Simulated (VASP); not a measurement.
# Sc2Al (P6_3/mmc) in VASP: notebook

Runs on Sc2Al. Level: PBEsol. Tasks: single point.

All numbers are computed with VASP 6.6.1; they aren't measurements. Logs are shortened: lines on timing, memory, paths and dates and some standing lists are left out, and cuts for length are marked.

### 1 The cell of the first run

It takes space group P6_3/mmc (No. 194, hexagonal). The conventional cell has a = 4.664 Å, b = 4.664 Å, c = 5.793 Å, α = 90.00°, β = 90.00°, γ = 120.00°. Within 3.8 Å of Sc (site symmetry -3m) lie 8 Sc at 2.90 to 3.06 Å and 6 Al at 3.06 Å. Within 3.6 Å of Sc (site symmetry -6m2) lie 5 Al at 2.69 to 2.90 Å and 6 Sc at 3.06 Å. Within 3.6 Å of Al (site symmetry -6m2) lie 11 Sc at 2.69 to 3.06 Å.

### 2 Single point, PBEsol (18.19 Å³/atom)

The input, INCAR:

```
SYSTEM = Sc2Al
PREC     = Accurate       ! precision mode
ENCUT    = 520            ! plane-wave cutoff, eV
EDIFF    = 1E-6           ! SCF threshold, eV
ISMEAR   = 0              ! smearing method
SIGMA    = 0.1            ! smearing width, eV
LREAL    = .FALSE.        ! projectors in reciprocal space
LASPH    = .TRUE.         ! aspherical terms in the spheres
NELM     = 100            ! most SCF steps
ALGO     = Fast           ! electronic algorithm
ISIF     = 2              ! what is computed and relaxed
LWAVE    = .FALSE.        ! write WAVECAR
LCHARG   = .FALSE.        ! write CHGCAR
GGA      = PS             ! functional
NBANDS   = 34             ! bands
```

The input, KPOINTS:

```
regular mesh
0
G
  12 12 6
  0 0 0
```

The input, POSCAR:

```
Sc2Al
1.0
    4.6640750320      0.0000000000      0.0000000000
   -2.3320375160      4.0392074628      0.0000000000
    0.0000000000      0.0000000000      5.7928044454
Sc Al
4 2
Direct
    0.0000000000      0.0000000000      0.0000000000
    0.0000000000      0.0000000000      0.5000000000
    0.3333333333      0.6666666667      0.7500000000
    0.6666666667      0.3333333333      0.2500000000
    0.3333333333      0.6666666667      0.2500000000
    0.6666666667      0.3333333333      0.7500000000
```

Potentials or basis: VASP PAW PBE potentials, release 64 (Sc_sv, Al).

Started as:

```
$ cat potpaw_PBE.64/Sc_sv/POTCAR potpaw_PBE.64/Al/POTCAR > POTCAR
$ mpirun -np 1 vasp_std > vasp.out
```

OUTCAR:

```text
SYSTEM = Sc2Al
   PREC = Accurate
   ENCUT = 520
   EDIFF = 1E-6
   ISMEAR = 0
   LREAL = .FALSE.
   LASPH = .TRUE.
   NELM = 100
   ISIF = 2
   GGA = PS

 ion  position               nearest neighbor table
   1  0.000  0.000  0.000-   2 2.90   2 2.90   4 3.06   5 3.06   6 3.06   3 3.06   3 3.06   5 3.06
                             4 3.06   6 3.06   4 3.06   6 3.06   3 3.06   5 3.06
   2  0.000  0.000  0.500-   1 2.90   1 2.90   4 3.06   5 3.06   6 3.06   3 3.06   3 3.06   5 3.06
                             4 3.06   6 3.06   4 3.06   6 3.06   3 3.06   5 3.06
   3  0.333  0.667  0.750-   6 2.69   6 2.69   6 2.69   5 2.90   5 2.90   1 3.06   2 3.06   2 3.06
                             1 3.06   2 3.06   1 3.06
   4  0.667  0.333  0.250-   5 2.69   5 2.69   5 2.69   6 2.90   6 2.90   1 3.06   2 3.06   1 3.06
                             2 3.06   1 3.06   2 3.06
   5  0.333  0.667  0.250-   4 2.69   4 2.69   4 2.69   3 2.90   3 2.90   1 3.06   2 3.06   2 3.06
                             1 3.06   2 3.06   1 3.06
   6  0.667  0.333  0.750-   3 2.69   3 2.69   3 2.69   4 2.90   4 2.90   1 3.06   2 3.06   1 3.06
                             2 3.06   1 3.06   2 3.06

  LATTYP: Found a hexagonal cell.
 ALAT       =     4.6640750320
 C/A-ratio  =     1.2420049861

  Lattice vectors:

 A1 = (   4.6640750320,   0.0000000000,   0.0000000000)
 A2 = (  -2.3320375160,   4.0392074628,   0.0000000000)
 A3 = (   0.0000000000,   0.0000000000,   5.7928044454)

Analysis of symmetry for initial positions (statically):
=====================================================================
 Subroutine PRICEL returns:
 Original cell was already a primitive cell.

 Routine SETGRP: Setting up the symmetry group for a
 hexagonal supercell.

 Subroutine GETGRP returns: Found 24 space group operations
 (whereof 12 operations were pure point group operations)
 out of a pool of 24 trial point group operations.

The static configuration has the point symmetry D_3d.
 The point group associated with its full space group is D_6h.

Analysis of symmetry for dynamics (positions and initial velocities):
=====================================================================
 Subroutine PRICEL returns:
 Original cell was already a primitive cell.

 Routine SETGRP: Setting up the symmetry group for a
 hexagonal supercell.

 Subroutine GETGRP returns: Found 24 space group operations
 (whereof 12 operations were pure point group operations)
 out of a pool of 24 trial point group operations.

The dynamic configuration has the point symmetry D_3d.
 The point group associated with its full space group is D_6h.

 Subroutine INISYM returns: Found 24 space group operations
 (whereof 12 operations are pure point group operations),
 and found     1 'primitive' translations

----------------------------------------------------------------------------------------

                                     Primitive cell

  volume of cell :     109.1316

  direct lattice vectors                    reciprocal lattice vectors
     4.664075032  0.000000000  0.000000000     0.214404784  0.123786660  0.000000000
    -2.332037516  4.039207463  0.000000000     0.000000000  0.247573320  0.000000000
     0.000000000  0.000000000  5.792804445     0.000000000  0.000000000  0.172627958

  length of vectors
     4.664075032  4.664075032  5.792804445     0.247573320  0.247573320  0.172627958

  position of ions in fractional coordinates (direct lattice)
     0.000000000  0.000000000  0.000000000
     0.000000000  0.000000000  0.500000000
     0.333333333  0.666666667  0.750000000
     0.666666667  0.333333333  0.250000000
     0.333333333  0.666666667  0.250000000
     0.666666667  0.333333333  0.750000000

  ion indices of the primitive-cell ions
   primitive index   ion index
                 1           1
                 2           2
                 3           3
                 4           4
                 5           5
                 6           6

----------------------------------------------------------------------------------------

 KPOINTS: regular mesh

Automatic generation of k-mesh.
 Grid dimensions read from file:
 generate k-points for:   12   12    6

 Generating k-lattice:

  Cartesian coordinates                     Fractional coordinates (reciprocal lattice)
     0.017867065  0.010315555  0.000000000     0.083333333  0.000000000  0.000000000
     0.000000000  0.020631110  0.000000000     0.000000000  0.083333333  0.000000000
     0.000000000  0.000000000  0.028771326     0.000000000  0.000000000  0.166666667

  Length of vectors
     0.020631110  0.020631110  0.028771326

  Shift w.r.t. Gamma in fractional coordinates (k-lattice)
     0.000000000  0.000000000  0.000000000

 Subroutine IBZKPT returns following result:
 ===========================================

 Found     76 irreducible k-points:

 Following reciprocal coordinates:
            Coordinates               Weight
  0.000000  0.000000  0.000000      1.000000
  0.083333  0.000000  0.000000      6.000000
  0.166667  0.000000  0.000000      6.000000
  0.250000  0.000000  0.000000      6.000000
  0.333333  0.000000  0.000000      6.000000
  0.416667  0.000000  0.000000      6.000000
[... 16 lines left out ...]
  0.250000  0.000000  0.166667     12.000000
  0.333333  0.000000  0.166667     12.000000
 [... further k-points ...]
   k-points           NKPTS =     76   k-points in BZ     NKDIM =     76   number of bands    NBANDS=     34
   number of dos      NEDOS =    301   number of ions     NIONS =      6
   total plane-waves  NPLWV =  62208
   dimension x,y,z NGX =    36 NGY =   36 NGZ =   48
   dimension x,y,z NGXF=    72 NGYF=   72 NGZF=   96
   ions per type =               4   2
   NGX,Y,Z   is equivalent  to a cutoff of  12.83, 12.83, 13.78 a.u.
   NGXF,Y,Z  is equivalent  to a cutoff of  25.66, 25.66, 27.55 a.u.
 SYSTEM =  Sc2Al
   PREC   = accura    normal or accurate (medium, high low for compatibility)
   ISTART =      0    job   : 0-new  1-cont  2-samecut
   ICHARG =      2    charge: 1-file 2-atom 10-const
   ISPIN  =      1    spin polarized calculation?
   LNONCOLLINEAR =      F non collinear calculations
   LSORBIT =      F    spin-orbit coupling
   LASPH  =      T    aspherical Exc in radial PAW
   ENCUT  =  520.0 eV  38.22 Ry    6.18 a.u.   8.67  8.67 10.77*2*pi/ulx,y,z
   NELM   =    100;   NELMIN=  2; NELMDL= -5     # of ELM steps
   EDIFF  = 0.1E-05   stopping-criterion for ELM
   LREAL  =      F    real-space projection
[... 7 lines left out ...]
   TEBEG  =    0.0;   TEEND  =   0.0 temperature during run
   PSTRESS=    0.0 pullay stress
   NELECT =      50.0000    total number of electrons
   NUPDOWN=      -1.0000    fix difference up-down
   EMIN   =  10.00;   EMAX   =-10.00  energy-range for DOS
   EFERMI =   0.00;   METHOD = LEGACY
   ISMEAR =     0;   SIGMA  =   0.10  broadening in eV -4-tet -1-fermi 0-gaus
   EFERMI_NEDOS =   21; number of points for ismear=-14 and -15
   IALGO  =     68    algorithm
   IMIX   =      4    mixing-type and parameters
     AMIX     =   0.40;   BMIX     =  1.00
     AMIX_MAG =   1.60;   BMIX_MAG =  1.00
  volume/ion in A,a.u.               =      18.19       122.74
  Fermi-wavevector in a.u.,A,eV,Ry     =   1.262064  2.384955 21.671429  1.592805
  Thomas-Fermi vector in A             =   2.395491
   LORBIT       =      0    0 simple, 1 ext, 2 COOP (PROOUT), +10 PAW based schemes
   GGA     = PS    functional components
   LHFCALC =     F    Hartree Fock is set to
   AEXX    =    0.0000 exact exchange contribution
   IVDW    =     0    specifies the selected vdW correction
   LEPSILON=     F    determine dielectric tensor
   LRPA    =     F    only Hartree local field effects (RPA)
 non-spin polarized calculation
 RMM-DIIS sequential band-by-band and
 Gauss-broadening in eV      SIGMA  =   0.10
  energy-cutoff  :      520.00
  volume of cell :      109.13
 maximum number of plane-waves:      2956
 NGX is ok and might be reduce to    36

 number of electron      50.0000011 magnetization

 Free energy of the ion-electron system (eV)
  ---------------------------------------------------
  ext. energy  EPLUGINS =         0.00000000
  ---------------------------------------------------
  free energy    TOTEN  =       -36.22113487 eV

  energy without entropy =      -36.18567230  energy(sigma->0) =      -36.20340359

 E-fermi :   5.8341     XC(G=0): -10.8441

 val. band max:        5.8255353167   @ k =   0.2500   0.0833   0.1667
 cond. band min:       5.8373889900   @ k =   0.0833   0.0833   0.0000
 fundamental gap:      0.0118536733
 Fermi energy:         5.8340938211

 k-point     1 :       0.0000    0.0000    0.0000
  band No.  band energies     occupation
      1     -43.0085      2.00000
      2     -42.8930      2.00000
      3     -42.8519      2.00000
      4     -42.8253      2.00000
      5     -22.0471      2.00000
      6     -21.9122      2.00000
[... 26 lines left out ...]
     33       9.2719      0.00000
     34       9.8227      0.00000

 k-point     2 :       0.0833    0.0000    0.0000
  band No.  band energies     occupation
      1     -43.0069      2.00000
      2     -42.8929      2.00000
      3     -42.8519      2.00000
      4     -42.8268      2.00000
      5     -22.0540      2.00000
      6     -21.9171      2.00000
[... 26 lines left out ...]
     33       9.1260      0.00000
     34       9.9537      0.00000

 k-point     3 :       0.1667    0.0000    0.0000
  band No.  band energies     occupation
      1     -43.0024      2.00000
      2     -42.8929      2.00000
      3     -42.8521      2.00000
      4     -42.8311      2.00000
      5     -22.0722      2.00000
      6     -21.9296      2.00000
[... 26 lines left out ...]
     33       8.8175      0.00000
     34       8.9653      0.00000

 k-point     4 :       0.2500    0.0000    0.0000
  band No.  band energies     occupation
      1     -42.9958      2.00000
      2     -42.8928      2.00000
      3     -42.8524      2.00000
      4     -42.8372      2.00000
      5     -22.0949      2.00000
      6     -21.9452      2.00000
[... 26 lines left out ...]
     33       8.7010      0.00000
     34       8.8392      0.00000

 k-point     5 :       0.3333    0.0000    0.0000
  band No.  band energies     occupation
      1     -42.9887      2.00000
      2     -42.8927      2.00000
      3     -42.8531      2.00000
      4     -42.8436      2.00000
      5     -22.1155      2.00000
      6     -21.9596      2.00000
[... 621 lines left out ...]
 k-point    22 :       0.1667    0.0000    0.1667
  band No.  band energies     occupation
      1     -42.9961      2.00000
      2     -42.9035      2.00000
      3     -42.8475      2.00000
      4     -42.8315      2.00000
      5     -22.0334      2.00000
      6     -21.9199      2.00000
[... 26 lines left out ...]
     33       8.8316      0.00000
     34       9.0482      0.00000

 k-point    23 :       0.2500    0.0000    0.1667
  band No.  band energies     occupation
      1     -42.9897      2.00000
      2     -42.9021      2.00000
      3     -42.8490      2.00000
      4     -42.8375      2.00000
      5     -22.0569      2.00000
      6     -21.9348      2.00000
[... 26 lines left out ...]
     33       8.4571      0.00000
     34       8.8856      0.00000

 k-point    24 :       0.3333    0.0000    0.1667
  band No.  band energies     occupation
      1     -42.9828      2.00000
      2     -42.9007      2.00000
      3     -42.8510      2.00000
      4     -42.8437      2.00000
      5     -22.0778      2.00000
      6     -21.9485      2.00000
[... 26 lines left out ...]
     33       8.2841      0.00000
     34       8.8331      0.00000

 [... further k-points ...]

------------------------ aborting loop because EDIFF is reached ----------------------------------------

  FORCE on cell =-STRESS in cart. coord.  units (eV):
  Direction    XX          YY          ZZ          XY          YZ          ZX
  --------------------------------------------------------------------------------------
  -------------------------------------------------------------------------------------
  Total        8.1993276      8.1993276      8.1698230      0.0000000     -0.0000000     -0.0000000
  in kB      120.3755445    120.3755445    119.9423826      0.0000000     -0.0000000     -0.0000000
  external PRESSURE =     120.2311572 kB  Pullay stress =       0.0000000 kB

 VOLUME and BASIS-vectors are now :
 -----------------------------------------------------------------------------
  energy-cutoff  :      520.00
  volume of cell :      109.13
      direct lattice vectors                 reciprocal lattice vectors
     4.664075032  0.000000000  0.000000000     0.214404784  0.123786660  0.000000000
    -2.332037516  4.039207463  0.000000000     0.000000000  0.247573320  0.000000000
     0.000000000  0.000000000  5.792804445     0.000000000  0.000000000  0.172627958

 POSITION                                       TOTAL-FORCE (eV/Angst)
 -----------------------------------------------------------------------------------
      0.00000      0.00000      0.00000        -0.000000      0.000000      0.000000
      0.00000      0.00000      2.89640        -0.000000      0.000000      0.000000
     -0.00000      2.69280      4.34460        -0.000000      0.000000      0.000000
      2.33204      1.34640      1.44820         0.000000     -0.000000      0.000000
     -0.00000      2.69280      1.44820         0.000000      0.000000      0.000000
      2.33204      1.34640      4.34460        -0.000000     -0.000000      0.000000
 -----------------------------------------------------------------------------------
    total drift:                               -0.000000     -0.000000     -0.000000

  FREE ENERGIE OF THE ION-ELECTRON SYSTEM (eV)
  ---------------------------------------------------
  free  energy   TOTEN  =       -36.2211348747 eV

  energy  without entropy=      -36.1856722967  energy(sigma->0) =      -36.20340359
```

Run time: 9.5 min. Hardware: 1 thread of Intel Xeon Platinum 8175M at 2.50GHz (Skylake/Cascade Lake), shared host; peak memory 0.38 GiB.

Results:

| Item | Value |
| --- | --- |
| Free energy | -36.2211 eV |
| Pressure | 12.0 GPa |
| Band gap on the k mesh | zero (bands 25 and 26 overlap by 0.95 eV) |

Caveat: the cell stands under pressure; the PAW data sets were made with another functional, which shifts forces and pressure a little.

### 3 Single point, PBEsol (18.81 Å³/atom)

This run uses another cell than the first one, of 18.81 Å³/atom.

The input, INCAR:

```
ALGO = Fast
EDIFF = 1E-7
ENCUT = 520
GGA = PS
ISIF = 2
ISMEAR = 0
LASPH = T
LCHARG = F
LREAL = F
LWAVE = F
NBANDS = 34
NELM = 60
PREC = Accurate
SIGMA = 0.1
```

The input, KPOINTS:

```
k-points
0
Gamma
  12 12 6
```

Edit POSCAR of step 2 so:

```diff
@@ -2,5 +2,5 @@
 1.0
-    4.6640750320      0.0000000000      0.0000000000
-   -2.3320375160      4.0392074628      0.0000000000
-    0.0000000000      0.0000000000      5.7928044454
+    4.7125617825      0.0000000000      0.0000000000
+   -2.3562808912      4.0811982205      0.0000000000
+    0.0000000000      0.0000000000      5.8676544612
 Sc Al
```

Potentials or basis: VASP PAW PBE potentials, release 64 (Sc_sv, Al).

Started as:

```
$ cat potpaw_PBE.64/Sc_sv/POTCAR potpaw_PBE.64/Al/POTCAR > POTCAR
$ mpirun -np 1 vasp_std > vasp.out
```

Run time: 14 min. Hardware: 1 thread of Intel Xeon Platinum 8175M at 2.50GHz (Skylake/Cascade Lake), shared host; peak memory 0.39 GiB.

The run converged. Its results:

| Item | Value |
| --- | --- |
| Free energy | -36.4584 eV |
| Pressure | 8.4 GPa |
| Band gap on the k mesh | zero (bands 25 and 26 overlap by 0.89 eV) |

Levels at points of the mesh, in eV from the Fermi level:
```tsv
k point	band 23	band 24	band 25	band 26	band 27	band 28
(0.00, 0.00, 0.00)	-0.67	-0.67	-0.51	-0.51	-0.06	-0.06
(0.50, 0.00, 0.00)	-0.85	-0.76	-0.75	0.21	0.37	0.85
(0.00, 0.00, 0.50)	-1.09	-1.09	0.10	0.10	0.10	0.10
(0.50, 0.00, 0.50)	-0.89	-0.89	0.23	0.23	0.53	0.53
```

Caveat: the cell stands under pressure; the PAW data sets were made with another functional, which shifts forces and pressure a little.
